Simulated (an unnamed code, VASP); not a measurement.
MoSeS in VASP and in the unnamed code

```
CELL_PARAMETERS angstrom
3.17561 0.00000 0.00000
-1.58780 2.75016 0.00000
0.00000 0.00000 25.12912
ATOMIC_POSITIONS crystal
S 0.33333 0.66667 0.57951
Mo 0.00000 0.00000 0.64190
Se 0.33333 0.66667 0.70967
```

Alike in both runs: task single point; functional PBEsol; dispersion D3(BJ); k mesh 12 × 12 × 1; occupations gaussian, width 0.04 eV; no spin polarisation.

|  | VASP | unnamed code |
| --- | --- | --- |
| version | VASP 6.6.1 | unnamed code |
| potentials or method | VASP PAW PBE potentials, release 64 (S, Mo_sv, Se), cutoff 400 eV | scalar-relativistic, plane waves, PAW |
| valence electrons in the cell | 26 | 36 |

The unnamed code gave:

* gap on the k mesh at the Fermi level (eV): 1.67
* least direct gap on the mesh (eV): 1.82
* rms of the force components (eV/Å): 0.276

Estimate VASP's values.

gap on the k mesh at the Fermi level (eV): 1.67; least direct gap on the mesh (eV): 1.82; rms of the force components (eV/Å): 0.284.

VASP's potentials were made for PBE, not for PBEsol. Atom by atom the forces differ by 0.022 eV/Å (rms over components). VASP's potentials hold 26 valence electrons a cell and the unnamed code's 36, so a difference there can come from the potentials and not from the codes.

How long it took:

- unnamed code: 3.4 s of wall time on 2 threads of an Intel Xeon 6975P-C (Granite Rapids), started by `dft run input.yaml --threads 2 --pin off --max-ram 5120MiB --backend cpu --events-out ev --progress --plain --runs-dir out`.

Each time is that of a single run on a host shared with other jobs, which can slow it. A time includes anything else that the run computed. The unnamed code was a development build. These times show the scale of the cost.
